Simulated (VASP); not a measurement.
Write the native input for VASP 6.6.1 that does the following.

```yaml
Task: single point
Functional: PBE
Potentials_or_basis: VASP PAW PBE potentials, release 64 (P, As, Ga_d)
Cutoff: 500 eV
k_mesh: 6 × 6 × 2
Occupations: gaussian, width 0.01 eV
Spin: no spin polarisation
Dipole_correction: no
Further_INCAR_settings: ALGO = Normal; EDIFF = 1e-06; NBANDS = 26
```

The structure of Ga2AsP lies in POSCAR:

```
Ga2AsP
1.0
    3.9183897708      0.0000000000      0.0000000000
   -1.9591948854      3.3934250834      0.0000000000
    0.0000000000      0.0000000000      6.4588142266
P As Ga
1 1 2
Direct
    0.6666666667      0.3333333333     -0.0001326266
    0.3333333333      0.6666666667      0.4988408439
    0.6666666667      0.3333333333      0.6329185597
    0.3333333333      0.6666666667      0.1183732231
```

The input as run:

INCAR

```
SYSTEM = Ga2AsP
ALGO = Normal
EDIFF = 1E-6
ENCUT = 500
GGA = PE
GGA_COMPAT = .False.
ISIF = 2
ISMEAR = 0
LASPH = .True.
LCHARG = .False.
LREAL = .False.
LWAVE = .False.
NBANDS = 26
NELM = 120
PREC = Accurate
SIGMA = 0.01
```

KPOINTS

```
k-points
0
Gamma
  6 6 2
  0 0 0
```

Potentials or basis: VASP PAW PBE potentials, release 64 (P, As, Ga_d).

Command:

```bash
$ cat potpaw_PBE.64/P/POTCAR potpaw_PBE.64/As/POTCAR potpaw_PBE.64/Ga_d/POTCAR > POTCAR
$ mpirun -np 1 vasp_std > vasp.out
```

Results of the run:

| Item | Value |
| --- | --- |
| Pressure | 2.6 GPa |
| Largest force | 0.055 eV/Å |
| Band gap on the k mesh | 0.88 eV |

Caveat: the k points lie up to 0.49 Å⁻¹ apart.

Wall time 23 s on 1 thread of Intel Xeon 8481C, with other jobs on the host, peak memory 0.2 GiB.
